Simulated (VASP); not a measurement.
**NiC: single point with PBE**

The system is NiC.

```
CELL_PARAMETERS angstrom
4.71117 0.00000 0.00000
0.00000 4.71117 0.00000
0.00000 0.00000 2.35559
ATOMIC_POSITIONS crystal
Ni 0.00420 0.99141 0.01722
Ni 0.99627 0.49682 0.02231
Ni 0.49031 0.99290 0.01706
Ni 0.50694 0.50961 0.02631
C 0.24682 0.25639 0.51055
C 0.26000 0.75937 0.52647
C 0.75898 0.24235 0.51086
C 0.74173 0.75075 0.52945
```

```yaml
Program: VASP 6.6.1
Task: single point
Functional: PBE
Potentials_or_basis: VASP PAW PBE potentials, release 64 (Ni, C)
Cutoff: 600 eV
k_mesh: 1 × 1 × 1
Occupations: fermi-dirac, width 0.1 eV
Spin: collinear spin, antiferromagnetic start
Starting_moments: "[2.0, -2.0, -2.0, 2.0, 0.0, 0.0, 0.0, 0.0] μB"
```

The pressure is 85.4 GPa. The largest force is 4.117 eV/Å. The band gap on the k mesh is 0.23 eV and the net moment is 0.00 μB per cell. The valence electrons inside the program's atomic spheres are Ni 10.29, 10.25, 10.32, 10.27; C 2.30, 2.31, 2.29.

Forces on the atoms (eV/Å):
```
Ni   2.070 -2.739 -0.425
Ni  -1.305  0.659  0.029
Ni  -2.566 -2.083 -0.165
Ni   1.674  3.727  0.507
C   -0.143 -0.027  0.348
C   -0.339  0.137 -0.262
C    0.092  0.525  0.278
C    0.517 -0.199 -0.310
```

Stress tensor (GPa, compression positive):
```
117.29  -2.13   0.15
 -2.13 116.37  -0.82
  0.15  -0.82  22.43
```

Levels at points of the mesh, in eV from the valence-band top:
Spin up:
| k point | band 26 | band 27 | band 28 | band 29 | band 30 | band 31 |
| --- | --- | --- | --- | --- | --- | --- |
| (0.00, 0.00, 0.00) | -0.19 | -0.06 | 0.00 | 0.23 | 0.32 | 0.84 |
Spin down:
```
           k point  band 26  band 27  band 28  band 29  band 30  band 31
(0.00, 0.00, 0.00)    -0.19    -0.06    -0.01     0.24     0.32     0.84
```

Run time: 2 min on 1 thread of Intel Xeon 8259CL, on a shared host, peak memory 0.2 GiB.

Caveat: the k points lie up to 2.67 Å⁻¹ apart; the starting moments collapsed, and a magnetic state may lie lower; forces of over 1 eV/Å act on the atoms, so gaps and moduli don't describe the material at rest. A k mesh can miss the band edges.
